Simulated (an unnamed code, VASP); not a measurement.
# ZrO2 in VASP and in the unnamed code

File INCAR:

```
PREC = Accurate
ENCUT = 600
EDIFF = 1E-6
ISMEAR = 0
SIGMA = 0.05
LREAL = F
LASPH = T
NELM = 120
ALGO = Normal
ISIF = 2
LWAVE = F
LCHARG = F
GGA = PS
NBANDS = 19
GGA_COMPAT = F
```

Contents of KPOINTS:

```
regular mesh
0
Gamma
  8 8 8
```

The input POSCAR:

```
ZrO2
1.0
    0.0000000000      2.5321097287      2.5321097287
    2.5321097287      0.0000000000      2.5321097287
    2.5321097287      2.5321097287      0.0000000000
Zr O
1 2
Direct
    0.0000000000      0.0000000000      0.0000000000
    0.2400478247      0.2400478247      0.2599521753
    0.7599521753      0.7599521753      0.7400478247
```

Input for the unnamed code:

```yaml
crystal:
  lattice:
    - [0.0, 2.5321097287, 2.5321097287]
    - [2.5321097287, 0.0, 2.5321097287]
    - [2.5321097287, 2.5321097287, 0.0]
  atoms:
    - { symbol: Zr, position: [0.0, 0.0, 0.0] }
    - { symbol: O, position: [0.2400478247, 0.2400478247, 0.2599521753] }
    - { symbol: O, position: [0.7599521753, 0.7599521753, 0.7400478247] }
basis:
  ecutwfc: 520.0
kpoints:
  mp_grid: { grid: [8, 8, 8] }
hamiltonian:
  xc: pbesol
  pseudopotentials: { kind: paw, paw: { folder: soft_1 } }
scf:
  occupations: { method: gaussian, width: 0.05 }
output:
  forces: true
  stress: true
  eigenvalues: true
```

Change from the starting cell: mode 4 frozen in at +0.000 Å and mode 9 at -0.050 Å (largest displacements).

Alike in both runs: task single point; functional PBEsol; k mesh 8 × 8 × 8; occupations gaussian, width 0.05 eV; no spin polarisation.

```csv
,VASP,unnamed code
version,VASP 6.6.1,unnamed code
potentials or method,"VASP PAW PBE potentials, release 64 (Zr_sv, O), cutoff 600 eV","scalar-relativistic, plane waves, PAW"
valence electrons in the cell,24,24
```

The unnamed code gave:

- gap on the k mesh at the Fermi level (eV): 3.30
- least direct gap on the mesh (eV): 3.71
- pressure (GPa): 0.6
- traceless stress, the component that is largest in VASP (GPa): 3.59
- rms of the force components (eV/Å): 0.452

**Question.** Estimate VASP's values.

**Answer.** gap on the k mesh at the Fermi level (eV): 3.29; least direct gap on the mesh (eV): 3.70; pressure (GPa): 0.8; traceless stress, the component that is largest in VASP (GPa): 3.69; rms of the force components (eV/Å): 0.455.

VASP's potentials were made for PBE, not for PBEsol, and the unnamed code warns of the same on its side. Atom by atom the forces differ by 0.003 eV/Å (rms over components). With one functional, cell and mesh, what is left measures potentials, basis and numerics.

Run times:

|  | VASP | unnamed code |
| --- | --- | --- |
| wall time | not given | 6.8 s |
| run on | 1 core | 1 thread |
| processor | Intel Xeon 6975P-C (Granite Rapids) | Arm Neoverse N1 |
| launch command | `mpirun -np 1 vasp_std > vasp.out` | `dft run input.yaml --threads 1 --pin off --max-ram 2048MiB --backend cpu --events-out ev --progress --plain --runs-dir out` |

Each run was timed once on a shared host, so it is rough. A time includes anything else that the run computed. The unnamed code was a development build. These times show the scale of the cost.
